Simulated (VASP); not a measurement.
Input of a VASP 6.6.1 run:

File INCAR:

```
SYSTEM = DySb
PREC = Accurate
ENCUT = 600
EDIFF = 1E-6
ISMEAR = -1
SIGMA = 0.05
LREAL = .False.
LASPH = .True.
NELM = 150
ALGO = Normal
ISIF = 3
LWAVE = .False.
LCHARG = .False.
ISPIN = 2
MAGMOM = 5 0
LORBIT = 11
LMAXMIX = 6
GGA = PS
IBRION = 2
NSW = 100
EDIFFG = -0.005
```

File KPOINTS:

```
regular mesh
0
Gamma
  9 9 9
  0 0 0
```

POSCAR

```
DySb
1.0
    0.0000000000      3.0765000000      3.0765000000
    3.0765000000      0.0000000000      3.0765000000
    3.0765000000      3.0765000000      0.0000000000
Dy Sb
1 1
Direct
    0.0000000000      0.0000000000      0.0000000000
    0.5000000000      0.5000000000      0.5000000000
```

Potentials or basis: VASP PAW PBE potentials, release 64 (Dy, Sb).

The run is started by

```console
$ cat potpaw_PBE.64/Dy/POTCAR potpaw_PBE.64/Sb/POTCAR > POTCAR
$ mpirun -np 1 vasp_std > vasp.out
```

(1) Predict the site moments.

(2) Predict the relaxed cell.

(3) What does it give for the space group after relaxing (to 0.1 Å)?

Answers

(1) Dy +4.67; Sb -0.01 μB.

(2) a = 4.348 Å, b = 4.348 Å, c = 4.348 Å, α = 60.00°, β = 60.00°, γ = 60.00°.

(3) Fm-3m (No. 225).

Caveat: the magnetic or orbital state may not be the lowest.

Cost: the PBEsol cell relaxation behind this (2 atoms in its input) took 6.9 min of wall time on one MPI rank of Intel Xeon Platinum 8488C (Sapphire Rapids). The host was shared with other jobs, which can slow a run.
